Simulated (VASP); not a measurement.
Hf: single point with revPBE

Hf:

```
Hf
1.0
    -3.42150    3.88595    1.52032
     3.88595   -3.42150    1.52032
     2.17313    2.17313   -0.66968
Hf
2
Direct
  0.02016 0.97984 0.00000
  0.72984 0.27016 0.50000
```

```yaml
Program: VASP 6.6.1
Task: single point
Functional: revPBE
Potentials_or_basis: VASP PAW PBE potentials, release 64 (Hf_pv)
Cutoff: 500 eV
k_mesh: 12 × 12 × 11
Occupations: fermi-dirac, width 0.1 eV
Spin: no spin polarisation
```

```yaml
Pressure: -3.9 GPa
Largest_force: 0.269 eV/Å
Band_gap_on_the_k_mesh: zero (bands 10 and 11 overlap by 0.93 eV)
```

Forces on the atoms (eV/Å):
```
Hf  -0.190  0.190  0.000
Hf   0.190 -0.190  0.000
```

Stress tensor (GPa, compression positive):
```
-4.02  0.19  0.04
 0.19 -4.02  0.04
 0.04  0.04 -3.70
```

Levels at points of the mesh, in eV from the Fermi level:
| k point | band 7 | band 8 | band 9 | band 10 | band 11 | band 12 | band 13 | band 14 |
| --- | --- | --- | --- | --- | --- | --- | --- | --- |
| (0.00, 0.00, 0.00) | -6.76 | -3.14 | -1.66 | -0.08 | 0.47 | 1.64 | 2.73 | 3.06 |
| (0.50, 0.00, 0.00) | -3.33 | -2.59 | -1.18 | 0.32 | 0.76 | 1.22 | 1.83 | 1.87 |
| (0.50, 0.50, 0.00) | -5.32 | -4.50 | -1.78 | -0.90 | 0.16 | 2.01 | 2.70 | 2.74 |

Run time: 4.5 min on 1 thread of Oxide Virtual Turin-like Processor, on a shared host, peak memory 0.38 GiB.

Caveat: the cell stands under tension; the PAW data sets were made with another functional, which shifts forces and pressure a little; spin-orbit coupling is left out, which moves the levels of the heavy elements.
